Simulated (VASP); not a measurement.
SmO3:

```
Sm O
1.0
     4.12694    0.00000    0.00000
    -2.06347    3.57403    0.00000
     0.00000    0.00000    3.15638
Sm O
1 3
Direct
  0.00000 0.00000 0.00000
  0.50000 0.00000 0.50000
  0.00000 0.50000 0.50000
  0.50000 0.50000 0.50000
```

The cell was generated, and may not be a known phase.

* Program: VASP 6.6.1
* Task: relaxation of cell and atoms
* Functional: PBE
* Potentials or basis: VASP PAW PBE potentials, release 64 (Sm, O)
* Cutoff: 800 eV
* k mesh: 6 × 6 × 6
* Occupations: gaussian, width 0.1 eV
* Spin: no spin polarisation

At the start: pressure -3.7 GPa; volume 11.64 Å³/atom.

Problem. Where does the relaxation end?

Solution. Over 5 steps the energy falls by 8.1 meV/atom and the volume is 11.23 Å³/atom (-3.5 %); space group P6/mmm (No. 191, to 0.1 Å) before and after.

The path:
```csv
step,energy change (eV),largest force (eV/Å),pressure (GPa),volume (Å³)
1,0.0000,0.0000,-3.74,46.56
2,-0.0304,0.0000,0.89,44.74
3,-0.0305,0.0000,0.78,44.78
4,-0.0323,0.0000,-0.30,44.96
5,-0.0326,0.0000,-0.01,44.91
```

Final structure:
```cif
data_structure
_symmetry_space_group_name_H-M 'P 1'
_symmetry_Int_Tables_number 1
_cell_length_a 4.1124
_cell_length_b 4.1124
_cell_length_c 3.0666
_cell_angle_alpha 90.000
_cell_angle_beta 90.000
_cell_angle_gamma 120.000
_cell_volume 44.91
loop_
_atom_site_label
_atom_site_type_symbol
_atom_site_fract_x
_atom_site_fract_y
_atom_site_fract_z
_atom_site_occupancy
Sm1 Sm 0.00000 0.00000 0.00000 1
O1 O 0.50000 0.00000 0.50000 1
O2 O 0.00000 0.50000 0.50000 1
O3 O 0.50000 0.50000 0.50000 1
```

Caveat: the run has no spin polarisation; semilocal functionals describe open f shells poorly, which spoils levels, moments and volumes.

Cost: the PBE cell relaxation behind this (4 atoms in its input) took 11 min on 4 MPI ranks of AMD EPYC 7R43 (Zen 3). Launch command: `mpirun -np 4 vasp_std > vasp.out`. The host was shared with other jobs, which can slow a run.
